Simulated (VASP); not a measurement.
Here is a VASP 6.6.1 calculation.

Contents of INCAR:

```
SYSTEM = Na2LiSCl
ALGO     = Normal         ! electronic algorithm
EDIFF    = 1E-6           ! SCF threshold, eV
ENCUT    = 520            ! plane-wave cutoff, eV
GGA      = PE             ! functional
ISIF     = 2              ! what is computed and relaxed
ISMEAR   = -1             ! smearing method
ISYM     = 0            
IVDW     = 12             ! dispersion correction
LASPH    = .TRUE.         ! aspherical terms in the spheres
LCHARG   = .FALSE.        ! write CHGCAR
LREAL    = Auto         
LWAVE    = .FALSE.        ! write WAVECAR
NBANDS   = 76             ! bands
NELM     = 100            ! most SCF steps
PREC     = Accurate       ! precision mode
SIGMA    = 0.1551         ! smearing width, eV
```

KPOINTS

```
Automatic mesh
0
Gamma
  1 1 1
  0.25 0.25 0.25
```

Contents of POSCAR:

```
Na2LiSCl
1.0
    7.4085490000      0.0137370000      0.1666930000
    0.0137370000      7.2540610000      0.1094660000
    0.1666930000      0.1094660000      7.7222800000
Na S Li Cl
8 4 4 4
Direct
    0.0763508359      0.9009780402      0.6548106761
    0.1081172746      0.6522803413      0.3762575415
    0.6562247523      0.7868684766      0.9447820569
    0.2187513319      0.2250529295      0.3520392993
    0.9602900586      0.2437719805      0.9738702334
    0.4464946185      0.3594801715      0.7746369746
    0.3039504997      0.8311897783      0.9871126868
    0.6855771053     -0.0179204620      0.4208370814
    0.1290562112      0.2269480252      0.6780857649
    0.7613704058      0.4556669201      0.3548172104
    0.3821272190      0.7544667260      0.6253271848
    0.6460820321      1.0859666061      0.7359798178
    0.5699022563      0.2856773016      1.1859817737
    0.1712951688      0.5132913873      0.6942419000
    0.8399547711      0.3202737487      0.5725634571
    0.5335837211      0.5783369055      0.4064912307
    0.4110622591      1.0199529965      0.1696233009
    0.9820071888      0.6502446093     -0.1064339030
   -0.0230225703      0.9482211442      0.2166265307
    0.3203075364      0.4263364768      0.1161376727
```

Potentials or basis: VASP PAW PBE potentials, release 64 (Na_pv, S, Li_sv, Cl).

Run with:

```sh
$ cat potpaw_PBE.64/Na_pv/POTCAR potpaw_PBE.64/S/POTCAR potpaw_PBE.64/Li_sv/POTCAR potpaw_PBE.64/Cl/POTCAR > POTCAR
$ mpirun -np 1 vasp_std > vasp.out
```

Question: Estimate the dispersion energy per atom.

Answer: -0.231 eV.

Question: Estimate the largest force.

Answer: 3.279 eV/Å.

Forces in eV/Å, atoms in the order of the input:
```
Na  -0.972  0.076  0.147
Na  -0.214 -0.189 -0.611
Na   0.649  0.201 -0.231
Na  -0.829 -0.686  0.910
Na  -0.402  0.072  0.158
Na   0.217  0.012 -0.024
Na  -1.840 -1.588 -2.202
Na  -0.365 -0.226  0.148
S    0.151  0.721 -0.482
S    1.873 -0.490 -2.361
S    0.299 -1.511 -0.541
S    1.143  0.244  0.638
Li   0.574  0.011 -0.199
Li  -0.179  0.865  0.420
Li   0.322 -1.224  1.800
Li  -2.215  1.365  0.955
Cl   2.186  0.517  1.862
Cl  -0.238 -0.323 -0.043
Cl  -0.156  0.280  0.162
Cl  -0.004  1.874 -0.509
```

Caveat: the k points lie up to 0.87 Å⁻¹ apart, too coarse for converged energies, forces and pressures; the atoms stand as in a frame of molecular dynamics.

The PBE+D3(BJ) single point behind this (20 atoms in its input) needed 48 s on one MPI rank of AMD EPYC 9R45 (Zen 5). The host was shared with other jobs.
